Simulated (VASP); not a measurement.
Wanted: the native input for a VASP 6.6.1 run.

```
Task                   : single point
Functional             : PBE
Potentials or basis    : VASP PAW PBE potentials, release 64 (Ga_d, N)
Cutoff                 : 520 eV
k mesh                 : 10 × 10 × 3
Occupations            : gaussian, width 0.05 eV
Spin                   : no spin polarisation
Dipole correction      : no
Further INCAR settings : ALGO = Normal; EDIFF = 1e-06; NBANDS = 46; ISYM = 0
```

The structure of GaN lies in POSCAR:

```
GaN
1.0
   -3.2184289111      0.0000000000      0.0000000000
   -1.6092144555     -2.7872411973      0.0000000000
   -1.6092144556      0.0000000000     10.4860608832
Ga N
4 4
Direct
    0.2554254116      0.3333333333      0.1558158435
    0.0054254116      0.3333333333      0.6558158435
    0.2137587449      0.6666666667      0.9058158435
    0.4637587449      0.6666666667      0.4058158435
   -0.0887587449      0.3333333333      0.8441841565
    0.1612412551      0.3333333333      0.3441841565
    0.6195745884      0.6666666667      0.0941841565
    0.3695745884      0.6666666667      0.5941841565
```

The input as run:

INCAR

```
SYSTEM = GaN
PREC = Accurate
ENCUT = 520
EDIFF = 1E-6
ISMEAR = 0
SIGMA = 0.05
LREAL = .False.
LASPH = .True.
NELM = 80
ALGO = Normal
ISIF = 2
LWAVE = .False.
LCHARG = .False.
GGA = PE
NBANDS = 46
ISYM = 0
```

KPOINTS

```
Automatic mesh
0
Gamma
  10 10 3
  0 0 0
```

Potentials or basis: VASP PAW PBE potentials, release 64 (Ga_d, N).

Run with:

```console
$ cat potpaw_PBE.64/Ga_d/POTCAR potpaw_PBE.64/N/POTCAR > POTCAR
$ mpirun -np 1 vasp_std > vasp.out
```

Results of the run:

| Property | Result |
| --- | --- |
| Pressure | -0.8 GPa |
| Largest force | 0.778 eV/Å |
| Band gap on the k mesh | 0.91 eV, direct |

Wall time 12 min on 1 thread of Intel(R) Xeon(R) Platinum 8488C (Sapphire Rapids), on a shared host, peak memory 0.54 GiB.
